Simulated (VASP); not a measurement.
Wanted: the native input for a VASP 6.6.1 run.

```
Task                   : single point
Functional             : PBEsol
Potentials or basis    : VASP PAW PBE potentials, release 64 (Co, Si)
Cutoff                 : 520 eV
k mesh                 : 10 × 10 × 8
Occupations            : gaussian, width 0.1 eV
Spin                   : no spin polarisation
Dipole correction      : no
Further INCAR settings : ALGO = Normal; EDIFF = 1e-06; NBANDS = 26
```

The structure of CoSi2 lies in POSCAR:

```
CoSi2
1.0
    2.5367225329      2.5367225329      0.0000000000
   -2.5367225329      2.5367225329      0.0000000000
    0.0000000000      0.0000000000      5.6444817685
Co Si
2 4
Direct
    0.0000000000      0.0000000000      0.0000000000
    0.5000000000      0.5000000000      0.5000000000
    0.0000000000      0.5000000000      0.7500000000
    0.5000000000      0.0000000000      0.7500000000
    0.5000000000      0.0000000000      0.2500000000
    0.0000000000      0.5000000000      0.2500000000
```

This cell differs from its parent crystal: biaxial strain in the a-b plane: -4.5 %, then relaxed in part.

The input as run:

INCAR

```
SYSTEM = CoSi2
  PREC = Accurate
  ENCUT = 520
  EDIFF = 1E-6
  ISMEAR = 0
  SIGMA = 0.1
  LREAL = .False.
  LASPH = .True.
  NELM = 60
  ALGO = Normal
  ISIF = 2
  LWAVE = .False.
  LCHARG = .True.
  GGA = PS
  LELF = .True.
  LVHAR = .True.
  NBANDS = 26
```

KPOINTS

```
Automatic mesh
0
Gamma
  10 10 8
  0 0 0
```

Potentials or basis: VASP PAW PBE potentials, release 64 (Co, Si).

Run with:

```sh
$ cat potpaw_PBE.64/Co/POTCAR potpaw_PBE.64/Si/POTCAR > POTCAR
$ mpirun -np 1 vasp_std > vasp.out
```

Results of the run:

- Pressure: 7.4 GPa
- Band gap on the k mesh: zero (bands 17 and 18 overlap by 3.73 eV)

Caveat: the cell differs from its parent crystal (biaxial strain in the a-b plane: -4.5 %, then relaxed in part); the cell stands under pressure; the PAW data sets were made with another functional, which shifts forces and pressure a little; the run has no spin polarisation.

Wall time 2.9 min on 1 thread of Intel(R) Xeon(R) Platinum 8488C (Sapphire Rapids) (shared host), peak memory 0.28 GiB.
